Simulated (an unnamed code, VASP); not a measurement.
## W: VASP beside the unnamed code

```
W
1.0
     2.90132    0.00000    0.00000
    -1.45066    2.51262    0.00000
     0.00000    0.00000   10.23315
W
4
Direct
  0.00000 0.00000 0.00000
  0.00000 0.00000 0.50000
  0.33333 0.66667 0.25000
  0.66667 0.33333 0.75000
```

Alike in both runs: task single point; functional revPBE; k mesh 15 × 15 × 4; occupations fermi-dirac, width 0.1 eV; no spin polarisation.

|  | VASP | unnamed code |
| --- | --- | --- |
| version | VASP 6.6.1 | unnamed code |
| potentials or method | VASP PAW PBE potentials, release 64 (W_sv) | plane waves (420 eV) with PAW, scalar-relativistic |
| plane-wave cutoff (eV) | 520 | 420 |
| valence electrons in the cell | 56 | 56 |

|  | VASP | unnamed code | unnamed code less VASP |
| --- | --- | --- | --- |
| pressure (GPa) | -24.5 | -24.6 | -0.17 |
| traceless stress, the component that is largest in VASP (GPa) | 2.63 | 2.68 | +0.058 |

VASP's potentials were made for PBE, not for revPBE.

Neither program's run includes spin-orbit coupling.

Run times:

|  | VASP | unnamed code |
| --- | --- | --- |
| wall time | not given | 3.4 s |
| run on | 1 core | 2 threads |
| processor | Intel Xeon 6975P-C (Granite Rapids) | Arm Neoverse V2 |
| launch command | `mpirun -np 1 vasp_std > vasp.out` | not recorded |

Each time is that of a single run on a host shared with other jobs, which can slow it. A time includes anything else that the run computed. The unnamed code was a development build.
